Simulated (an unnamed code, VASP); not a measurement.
## Zr4Ag in VASP and in the unnamed code

Contents of INCAR:

```
ALGO = Normal
EDIFF = 1E-6
EDIFFG = -0.08
ENCUT = 600
GGA = PE
IBRION = 2
ISIF = 3
ISMEAR = 0
LASPH = True
LCHARG = False
LREAL = False
LWAVE = False
NELM = 100
NSW = 36
PREC = Accurate
SIGMA = 0.2
```

File KPOINTS:

```
k-points
0
Gamma
  4 4 4
```

POSCAR

```
Zr4Ag
1.0
    4.9806652700      0.0000000000      0.0000000000
   -2.4903326300      4.3133826500      0.0000000000
    0.0000000000      0.0000000000      4.5408211700
Zr Ag
4 1
Direct
    0.6666666700      0.3333333300      0.5000000000
    0.6666666700      0.3333333300      0.0000000000
    0.3333333300      0.6666666700      0.5000000000
    0.0000000000      0.0000000000      0.5000000000
    0.0000000000      0.0000000000      0.0000000000
```

Input for the unnamed code:

```yaml
crystal:
  lattice:
    - [4.98066527, 0.0, 0.0]
    - [-2.49033263, 4.31338265, 0.0]
    - [0.0, 0.0, 4.54082117]
  atoms:
    - { symbol: Zr, position: [0.66666667, 0.33333333, 0.5] }
    - { symbol: Zr, position: [0.66666667, 0.33333333, 0.0] }
    - { symbol: Zr, position: [0.33333333, 0.66666667, 0.5] }
    - { symbol: Zr, position: [0.0, 0.0, 0.5] }
    - { symbol: Ag, position: [0.0, 0.0, 0.0] }
basis:
  ecutwfc: 420
kpoints:
  mp_grid: { grid: [4, 4, 4] }
hamiltonian:
  xc: pbe
scf:
  occupations: { method: gaussian, width: 0.2 }
  lower_state_search: "off"
output:
  forces: true
  stress: true
  eigenvalues: true
relax:
  adjacent_minimum: "off"
  f_tol: 0.08
  max_steps: 16
  cell: { stress_tol: 0.8 }
```

Alike in both runs: task relaxation of cell and atoms; functional PBE; k mesh 4 × 4 × 4; occupations gaussian, width 0.2 eV; no spin polarisation.

|  | VASP | unnamed code |
| --- | --- | --- |
| version | VASP 6.6.1 | unnamed code |
| potentials or method | VASP PAW PBE potentials, release 64 (Zr_sv, Ag), cutoff 600 eV | scalar-relativistic, plane waves, PAW |
| valence electrons in the cell | 59 | 67 |

|  | VASP | unnamed code | unnamed code less VASP |
| --- | --- | --- | --- |
| gap on the k mesh at the Fermi level, each at its own relaxed structure (eV) | none | none | - |
| relaxed volume (Å³/atom) | 25.09 | 25.03 | -0.063 |
| relaxed cell length with the largest relative difference (Å) | 5.538 | 5.528 | -0.0104 |

A gap of «none» marks a metal or a gap that the smearing closes. VASP's potentials hold 59 valence electrons a cell and the unnamed code's 67, so a difference there can come from the potentials and not from the codes.

The k mesh is coarse, so the values compare programs but aren't converged. Noted on VASP's run: the volume moved by over 15 %.

How long it took:

- unnamed code: 25 s of wall time on 1 thread of an Intel Xeon 6975P-C (Granite Rapids), started by `dft run input.yaml --threads 1 --pin off --max-ram 2560MiB --backend cpu --events-out ev --progress --plain --runs-dir out`.

Each run was timed once on a host shared with other jobs, which can slow it. The unnamed code's time covers its whole relaxation, of 9 steps. The unnamed code was a development build.
